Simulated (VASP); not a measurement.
## HfH3: single point with PBE

HfH3:

```
Hf H
1.0
     5.36634    0.00000    0.00000
    -2.68317    4.64738    0.00000
     0.00000    0.00000    2.75328
Hf H
2 6
Direct
  0.66667 0.33333 0.00000
  0.33333 0.66667 0.00000
  0.66866 0.66866 0.50000
  0.33134 0.00000 0.50000
  0.00000 0.33134 0.50000
  0.00000 0.66866 0.50000
  0.66866 0.00000 0.50000
  0.33134 0.33134 0.50000
```

This cell differs from its parent crystal: atoms taken out.

```json
{
 "Program": "VASP 6.6.1",
 "Task": "single point",
 "Functional": "PBE",
 "Potentials or basis": "VASP PAW PBE potentials, release 64 (Hf_pv, H)",
 "Cutoff": "520 eV",
 "k mesh": "6 × 6 × 6",
 "Occupations": "gaussian, width 0.1 eV",
 "Spin": "no spin polarisation",
 "Dipole correction": "no",
 "Further INCAR settings": "ALGO = Normal; EDIFF = 1e-06; NBANDS = 23"
}
```

| Item | Value |
| --- | --- |
| Pressure | -0.8 GPa |
| Largest force | 0.010 eV/Å |
| Band gap on the k mesh | zero (bands 13 and 14 overlap by 2.58 eV) |

Forces on the atoms (eV/Å):
```
Hf   0.000  0.000  0.000
Hf   0.000  0.000  0.000
H   -0.005 -0.009  0.000
H    0.010  0.000  0.000
H   -0.005  0.009  0.000
H    0.005 -0.009  0.000
H   -0.010  0.000  0.000
H    0.005  0.009  0.000
```

Stress tensor (GPa, compression positive):
```
-0.64  0.00  0.00
 0.00 -0.64  0.00
 0.00  0.00 -1.09
```

Levels at points of the mesh, in eV from the Fermi level:
| k point | band 9 | band 10 | band 11 | band 12 | band 13 | band 14 | band 15 | band 16 | band 17 | band 18 |
| --- | --- | --- | --- | --- | --- | --- | --- | --- | --- | --- |
| (0.00, 0.00, 0.00) | -5.19 | -4.87 | -4.87 | -2.40 | -1.65 | 2.39 | 2.39 | 2.97 | 3.82 | 4.17 |
| (0.50, 0.00, 0.00) | -5.55 | -5.49 | -3.52 | -1.37 | -1.28 | -1.23 | 3.14 | 3.96 | 4.34 | 5.32 |
| (0.00, 0.00, 0.50) | -6.06 | -4.02 | -4.02 | -2.55 | 1.35 | 1.35 | 1.46 | 1.46 | 4.33 | 4.33 |
| (0.50, 0.00, 0.50) | -6.28 | -1.44 | -1.13 | -1.12 | -0.28 | 0.55 | 0.66 | 1.16 | 1.62 | 3.73 |

It took 23 s on 1 thread of Intel(R) Xeon(R) Platinum 8559C (Emerald Rapids) (shared host), peak memory 0.2 GiB.

Caveat: the k points lie up to 0.38 Å⁻¹ apart, too coarse for converged energies and pressures of a metal; the cell differs from its parent crystal (atoms taken out); spin-orbit coupling is left out, which moves the levels of the heavy elements.
